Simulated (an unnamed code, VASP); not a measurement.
**BAs in VASP and in the unnamed code**

```
As B
1.0
     0.00000    2.38850    2.38850
     2.38850    0.00000    2.38850
     2.38850    2.38850    0.00000
As B
1 1
Direct
  0.75000 0.75000 0.75000
  0.00000 0.00000 0.00000
```

Alike in both runs: task single point; functional PBE-based global hybrid with a share of 0.25 of exact exchange; k mesh 6 × 6 × 6; occupations fermi-dirac, width 0.05 eV; no spin polarisation.

```csv
,VASP,unnamed code
version,VASP 6.6.1,unnamed code
potentials or method,"VASP PAW PBE potentials, release 64 (As, B)",unnamed-code PAW
plane-wave cutoff (eV),520,420
valence electrons in the cell,8,18
```

The unnamed code gave:

* gap on the k mesh at the Fermi level (eV): 2.61
* least direct gap on the mesh (eV): 4.79
* pressure (GPa): -0.6

**Question.** What did VASP give for the same quantities?

**Answer.** gap on the k mesh at the Fermi level (eV): 2.65; least direct gap on the mesh (eV): 4.82; pressure (GPa): -0.7.

VASP's potentials were made for PBE, not for PBE-based global hybrid. The functional is the same, so the differences come from potentials, cutoffs and numerics. VASP's potentials hold 8 valence electrons a cell and the unnamed code's 18, so a difference there can come from the potentials and not from the codes.

Time and hardware:

- unnamed code: 17 s of wall time on 1 thread of an Intel Xeon at 2.3 GHz, started by `dft run input.yaml --threads 1 --pin off --max-ram 3584MiB --backend cpu --events-out ev --progress --plain --runs-dir out`.

Each time is that of a single run on a shared host, so it is rough. A run may also have computed things that aren't shown. The unnamed code was a development build. These times show the scale of the cost.
